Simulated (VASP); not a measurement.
Br:

```
Br
1.0
     3.66347    0.00000    0.00000
    -1.83174    3.17266    0.00000
     0.00000    0.00000    5.94601
Br
2
Direct
  0.33333 0.66667 0.25000
  0.66667 0.33333 0.75000
```

- Program: VASP 6.6.1
- Task: relaxation of cell and atoms
- Functional: PBE
- Potentials or basis: VASP PAW PBE potentials, release 64 (Br)
- Cutoff: 600 eV
- k mesh: 18 × 18 × 10
- Occupations: gaussian, width 0.1 eV
- Spin: no spin polarisation

At the start: pressure -3.3 GPa; volume 34.56 Å³/atom.

Where does the relaxation end?

Over 26 steps the energy falls by 292.8 meV/atom and the volume is 28.71 Å³/atom (-16.9 %); space group P6_3/mmc (No. 194, to 0.1 Å) before and after.

The path:
| step | energy change (eV) | largest force (eV/Å) | pressure (GPa) | volume (Å³) |
| --- | --- | --- | --- | --- |
| 1 | 0.0000 | 0.0000 | -3.31 | 69.11 |
| 2 | -0.1320 | 0.0000 | -2.67 | 62.21 |
| 3 | -0.2163 | 0.0000 | -0.67 | 54.89 |
| 4 | -0.2191 | 0.0000 | 0.31 | 52.86 |
| 5 | -0.2196 | 0.0000 | -0.01 | 53.44 |
| 6 | -0.2195 | 0.0000 | 0.15 | 53.15 |
| 7 | -0.2233 | 0.0000 | 0.18 | 53.08 |
| 8 | -0.2494 | 0.0000 | 0.27 | 52.83 |
| 9 | -0.3412 | 0.0000 | 0.63 | 52.21 |
| 10 | -0.4923 | 0.0000 | 3.02 | 50.48 |
| 11 | -0.4824 | 0.0000 | 5.00 | 49.53 |
| 12 | -0.4943 | 0.0000 | 4.05 | 49.96 |
| 13 | -0.4946 | 0.0000 | 4.07 | 49.96 |
| 14 | -0.4955 | 0.0000 | 4.12 | 49.98 |
| 15 | -0.4969 | 0.0000 | 4.22 | 50.01 |
| 16 | -0.4981 | 0.0000 | 4.43 | 50.06 |
| 17 | -0.5002 | 0.0000 | 4.40 | 50.14 |
| 18 | -0.5061 | 0.0000 | 4.16 | 50.37 |
| 19 | -0.5173 | 0.0000 | 3.78 | 50.83 |
| 20 | -0.5368 | 0.0000 | 3.07 | 51.76 |
| 21 | -0.5650 | 0.0000 | 1.82 | 53.65 |
| 22 | -0.5854 | 0.0000 | -0.09 | 57.53 |
| 23 | -0.5854 | 0.0000 | -0.03 | 57.38 |
| 24 | -0.5854 | 0.0000 | -0.03 | 57.38 |
| 25 | -0.5855 | 0.0000 | -0.01 | 57.40 |
| 26 | -0.5857 | 0.0000 | 0.03 | 57.43 |

Final structure:
```yaml
crystal:
  lattice:
    - [3.93197, 0.00000, 0.00000]
    - [-1.96599, 3.40519, 0.00000]
    - [0.00000, 0.00000, 4.28901]
  atoms:
    - { symbol: Br, position: [0.33333, 0.66667, 0.25000] }
    - { symbol: Br, position: [0.66667, 0.33333, 0.75000] }
```

Caveat: the volume moved by over 15 % at a fixed basis, so the end points are rough.

Cost: the PBE cell relaxation behind this (2 atoms in its input) needed 14 min on one MPI rank of Intel Xeon 6975P-C (Granite Rapids). Launch command: `mpirun -np 1 vasp_std > vasp.out`. The host was shared with other jobs.
